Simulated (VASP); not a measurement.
Set up this calculation in VASP 6.6.1, as the native input.

```yaml
Task: relaxation of cell and atoms
Functional: r2SCAN
Potentials_or_basis: VASP PAW PBE potentials, release 64 (Fe)
Cutoff: 600 eV
k_mesh: 6 × 6 × 4
Occupations: gaussian, width 0.1 eV
Spin: no spin polarisation
Dipole_correction: no
Further_INCAR_settings: ALGO = Normal; EDIFF = 1e-07; IBRION = 2; EDIFFG = -0.04; NSW = 90; ISIF = 3
```

The system is Fe.

```
Fe
1.0
     3.66758    0.00000    0.00000
    -1.83379    3.17622    0.00000
     0.00000    0.00000    4.23210
Fe
4
Direct
  0.00000 0.00000 0.25000
  0.00000 0.00000 0.75000
  0.33333 0.66667 0.75000
  0.66667 0.33333 0.25000
```

These files were run (other wordings do the same):

POSCAR

```
Fe
1.0
    3.6675827858      0.0000000000      0.0000000000
   -1.8337913929      3.1762198630      0.0000000000
    0.0000000000      0.0000000000      4.2321003042
Fe
4
Direct
    0.0000000000      0.0000000000      0.2500000000
    0.0000000000      0.0000000000      0.7500000000
    0.3333333333      0.6666666667      0.7500000000
    0.6666666667      0.3333333333      0.2500000000
```

INCAR.step1

```
PREC = Accurate
ENCUT = 600
ISMEAR = 0
SIGMA = 0.1
LREAL = F
LASPH = T
NELM = 100
GGA = PE
ALGO = Normal
EDIFF = 1E-4
LWAVE = T
LCHARG = F
```

INCAR.step2

```
PREC = Accurate
ENCUT = 600
EDIFF = 1E-7
ISMEAR = 0
SIGMA = 0.1
LREAL = F
LASPH = T
NELM = 100
ALGO = Normal
ISIF = 3
LWAVE = F
LCHARG = F
METAGGA = R2SCAN
LMIXTAU = T
IBRION = 2
NSW = 90
EDIFFG = -0.04
ISTART = 1
```

KPOINTS

```
regular mesh
0
Gamma
  6 6 4
```

Potentials or basis: VASP PAW PBE potentials, release 64 (Fe).

The run is started by

```sh
$ cat potpaw_PBE.64/Fe/POTCAR > POTCAR
$ cp INCAR.step1 INCAR
$ mpirun -np 1 vasp_std > vasp.out
$ cp INCAR.step2 INCAR
$ mpirun -np 1 vasp_std > vasp.out
```

Results of the run:

| Property | Result |
| --- | --- |
| Relaxed volume | 12.26 Å³/atom |
| Relaxed cell | a = 3.663 Å, b = 3.663 Å, c = 4.220 Å, α = 90.00°, β = 90.00°, γ = 120.00° |
| Space group after relaxing (to 0.05 Å) | P6_3/mmc (No. 194) |
| Energy gained by relaxing | 0.2 meV/atom |
| Ionic steps | 3 |
| Pressure after relaxing | 0.2 GPa |

Caveat: the k points lie up to 0.37 Å⁻¹ apart in the final cell; the PAW data sets were made with another functional, which shifts forces and pressure a little; the run has no spin polarisation.

Run time: 2.6 min on 1 thread of Intel(R) Xeon(R) 6975P-C (Granite Rapids), on a shared host, peak memory 0.19 GiB.
